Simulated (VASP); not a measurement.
Input of a VASP 6.6.1 run:

INCAR

```
PREC = Accurate
ENCUT = 520
EDIFF = 1E-6
ISMEAR = 0
SIGMA = 0.1
LREAL = F
LASPH = T
NELM = 80
ALGO = Fast
ISIF = 2
LWAVE = F
LCHARG = F
GGA = PE
NBANDS = 38
```

File KPOINTS:

```
Automatic mesh
0
Gamma
  10 10 6
```

The input POSCAR:

```
Hf2Sc3N
1.0
    4.3345936047      0.0000000000      0.0000000000
    0.0000000000      4.3345936047      0.0000000000
    0.0000000000      0.0000000000      8.5820506392
Hf Sc N
2 3 1
Direct
    0.0000000000      0.0000000000      0.8236467690
    0.5000000000      0.5000000000      0.3903226259
    0.5000000000      0.0000000000      0.1229787691
    0.0000000000      0.5000000000      0.1229787691
    0.0000000000      0.0000000000      0.3759552815
    0.0000000000      0.0000000000      0.6049172055
```

Potentials or basis: VASP PAW PBE potentials, release 64 (Hf_pv, Sc_sv, N).

Command:

```bash
$ cat potpaw_PBE.64/Hf_pv/POTCAR potpaw_PBE.64/Sc_sv/POTCAR potpaw_PBE.64/N/POTCAR > POTCAR
$ mpirun -np 1 vasp_std > vasp.out
```

Question: Predict the largest force.

Answer: 0.087 eV/Å.

Question: Predict the band gap on the k mesh.

Answer: Zero (bands 29 and 30 overlap by 1.02 eV).

Question: What does it give for the pressure?

Answer: 0.0 GPa.

Stress tensor (GPa, compression positive):
```
-0.08  0.00  0.00
 0.00 -0.08  0.00
 0.00  0.00  0.01
```

Caveat: spin-orbit coupling is left out, which moves the levels of the heavy elements.

The PBE single point behind this (6 atoms in its input) took 23 min of wall time on one MPI rank of virtual AMD Turin. The host was shared with other jobs, which can slow a run.
